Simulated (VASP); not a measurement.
Wanted: the native input for a VASP 6.6.1 run.

- Task: single point
- Functional: PBE
- Potentials or basis: VASP PAW PBE potentials, release 64 (Rh_pv)
- Cutoff: 500 eV
- k mesh: 18 × 18 × 18
- Occupations: gaussian, width 0.1 eV
- Spin: no spin polarisation
- Dipole correction: no
- Further INCAR settings: ALGO = Normal; EDIFF = 1e-06; NBANDS = 14

The structure of Rh lies in POSCAR:

```
Rh
1.0
    0.0000000000      1.9341179097      1.9341179097
    1.9341179097      0.0000000000      1.9341179097
    1.9341179097      1.9341179097      0.0000000000
Rh
1
Direct
    0.0000000000      0.0000000000      0.0000000000
```

The input as run:

INCAR

```
  PREC = Accurate
  ENCUT = 500
  EDIFF = 1E-6
  ISMEAR = 0
  SIGMA = 0.1
  LREAL = False
  LASPH = True
  NELM = 120
  ALGO = Normal
  ISIF = 2
  LWAVE = False
  LCHARG = True
  GGA = PE
  LELF = True
  LVHAR = True
  NBANDS = 14
  GGA_COMPAT = False
```

KPOINTS

```
regular mesh
0
Gamma
  18 18 18
```

Potentials or basis: VASP PAW PBE potentials, release 64 (Rh_pv).

The run is started by

```console
$ cat potpaw_PBE.64/Rh_pv/POTCAR > POTCAR
$ mpirun -np 1 vasp_std > vasp.out
```

Results of the run:

```
Pressure               : -7.0 GPa
Band gap on the k mesh : zero (an odd number of electrons rules out a gap without spin polarisation)
```

Caveat: the cell stands under tension.

Wall time 24 s on 1 thread of Intel(R) Xeon(R) Processor (Emerald Rapids) (shared host), peak memory 0.15 GiB.
